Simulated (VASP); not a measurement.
Si3Sb2Te: relaxation of cell and atoms with PBE

Si3Sb2Te:

```
CELL_PARAMETERS angstrom
4.00000 0.00000 0.00000
-2.00000 3.46410 0.00000
0.00000 0.00000 9.65000
ATOMIC_POSITIONS crystal
Si 0.33333 0.66667 0.16000
Si 0.66667 0.33333 0.84000
Si 0.00000 0.00000 0.50000
Sb 0.33333 0.66667 0.66000
Sb 0.66667 0.33333 0.34000
Te 0.00000 0.00000 0.00000
```

| Property | Result |
| --- | --- |
| Program | VASP 6.6.1 |
| Task | relaxation of cell and atoms |
| Functional | PBE |
| Potentials or basis | VASP PAW PBE potentials, release 64 (Si, Sb, Te) |
| Cutoff | 500 eV |
| k mesh | 5 × 5 × 2 |
| Occupations | gaussian, width 0.2 eV |
| Spin | no spin polarisation |
| Dipole correction | no |
| Further INCAR settings | ALGO = Normal; EDIFF = 1e-07; IBRION = 2; EDIFFG = -0.08; NSW = 36; ISIF = 3 |

```yaml
Relaxed_volume: 22.96 Å³/atom
Relaxed_cell: a = 4.030 Å, b = 4.030 Å, c = 9.792 Å, α = 90.00°, β = 90.00°, γ = 120.00°
Space_group_after_relaxing_to_0.1_Å: P-3m1 (No. 164)
Energy_gained_by_relaxing: 48.0 meV/atom
Ionic_steps: 5
Pressure_after_relaxing: 0.0 GPa
Largest_force_after_relaxing: 0.070 eV/Å
Band_gap_on_the_k_mesh: zero (bands 14 and 15 overlap by 1.76 eV)
```

Forces on the atoms (eV/Å):
```
Si   0.000  0.000  0.041
Si   0.000  0.000 -0.041
Si   0.000  0.000  0.000
Sb   0.000  0.000 -0.070
Sb   0.000  0.000  0.070
Te   0.000  0.000  0.000
```

Stress tensor (GPa, compression positive):
```
-0.01  0.00  0.00
 0.00 -0.01  0.00
 0.00  0.00  0.14
```

The path:
```tsv
step	energy change (eV)	largest force (eV/Å)	pressure (GPa)	volume (Å³)
1	0.0000	1.2087	2.45	133.71
2	-0.1725	0.7582	-1.32	140.42
3	-0.1814	0.6474	-2.17	142.34
4	-0.2807	0.2170	-0.60	138.88
5	-0.2882	0.0696	0.04	137.73
```

Final structure:
```yaml
crystal:
  lattice:
    - [4.03009, 0.00000, 0.00000]
    - [-2.01505, 3.49016, 0.00000]
    - [0.00000, 0.00000, 9.79219]
  atoms:
    - { symbol: Si, position: [0.33333, 0.66667, 0.17612] }
    - { symbol: Si, position: [0.66667, 0.33333, 0.82388] }
    - { symbol: Si, position: [0.00000, 0.00000, 0.50000] }
    - { symbol: Sb, position: [0.33333, 0.66667, 0.66908] }
    - { symbol: Sb, position: [0.66667, 0.33333, 0.33092] }
    - { symbol: Te, position: [0.00000, 0.00000, 0.00000] }
```

Levels at points of the mesh, in eV from the Fermi level:
```
           k point  band 12  band 13  band 14  band 15  band 16  band 17
(0.00, 0.00, 0.00)    -0.69    -0.69     1.02     1.07     1.07     1.12
(0.00, 0.00, 0.50)    -0.45     0.37     0.37     0.41     0.46     1.56
```

It took 110 s on 1 thread of Intel Xeon 8481C, with other jobs on the host, peak memory 0.26 GiB.

Caveat: the k points lie up to 0.36 Å⁻¹ apart in the final cell, too coarse for converged energies and pressures of a metal; spin-orbit coupling is left out, which moves the levels of the heavy elements; the relaxation stopped at a loose force limit of 0.08 eV/Å, so its end isn't a converged minimum.
